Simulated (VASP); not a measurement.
Set up this calculation in VASP 6.6.1, as the native input.

| Item | Value |
| --- | --- |
| Task | relaxation of cell and atoms |
| Functional | r2SCAN |
| Potentials or basis | VASP PAW PBE potentials, release 64 (C) |
| Cutoff | 660 eV |
| k mesh | 12 × 12 × 12 |
| Occupations | gaussian, width 0.02 eV |
| Spin | no spin polarisation |
| Dipole correction | no |
| Further INCAR settings | ALGO = Normal; EDIFF = 1e-07; IBRION = 2; EDIFFG = -0.002; NSW = 100; ISIF = 3 |

The system is C.

```
C
1.0
     0.00000    1.78337    1.78337
     1.78337    0.00000    1.78337
     1.78337    1.78337    0.00000
C
2
Direct
  0.75000 0.75000 0.75000
  0.50000 0.50000 0.50000
```

These files were run (other wordings do the same):

POSCAR

```
C
1.0
    0.0000000000      1.7833700000      1.7833700000
    1.7833700000      0.0000000000      1.7833700000
    1.7833700000      1.7833700000      0.0000000000
C
2
Direct
    0.7500000000      0.7500000000      0.7500000000
    0.5000000000      0.5000000000      0.5000000000
```

INCAR.step1

```
PREC = Accurate
ENCUT = 660
ISMEAR = 0
SIGMA = 0.02
LREAL = F
LASPH = T
NELM = 120
GGA = PE
ALGO = Normal
EDIFF = 1E-5
LWAVE = T
LCHARG = F
GGA_COMPAT = F
IBRION = 2
ISIF = 3
EDIFFG = -0.005
NELMIN = 4
NSW = 100
```

INCAR.step2

```
PREC = Accurate
ENCUT = 660
EDIFF = 1E-7
ISMEAR = 0
SIGMA = 0.02
LREAL = F
LASPH = T
NELM = 120
ALGO = Normal
ISIF = 3
LWAVE = F
LCHARG = F
METAGGA = R2SCAN
LMIXTAU = T
IBRION = 2
NSW = 100
EDIFFG = -0.002
ISTART = 1
GGA_COMPAT = F
NELMIN = 4
```

KPOINTS

```
Automatic mesh
0
Gamma
  12 12 12
```

Potentials or basis: VASP PAW PBE potentials, release 64 (C).

Run with:

```sh
$ cat potpaw_PBE.64/C/POTCAR > POTCAR
$ cp INCAR.step1 INCAR
$ mpirun -np 1 vasp_std > vasp.out
$ cp INCAR.step2 INCAR
$ mpirun -np 1 vasp_std > vasp.out
```

It gave:

```json
{
 "Relaxed volume": "5.64 Å³/atom",
 "Relaxed cell": "a = 2.518 Å, b = 2.518 Å, c = 2.518 Å, α = 60.00°, β = 60.00°, γ = 60.00°",
 "Space group after relaxing (to 0.1 Å)": "Fd-3m (No. 227)",
 "Energy gained by relaxing": "0.2 meV/atom",
 "Ionic steps": "3",
 "Pressure after relaxing": "0.0 GPa",
 "Band gap on the k mesh": "4.36 eV (least direct gap 5.85 eV)"
}
```

Caveat: the PAW data sets were made with another functional, which shifts forces and pressure a little.

Wall time 62 s on 1 thread of Intel Xeon 8259CL, on a shared host, peak memory 0.14 GiB.
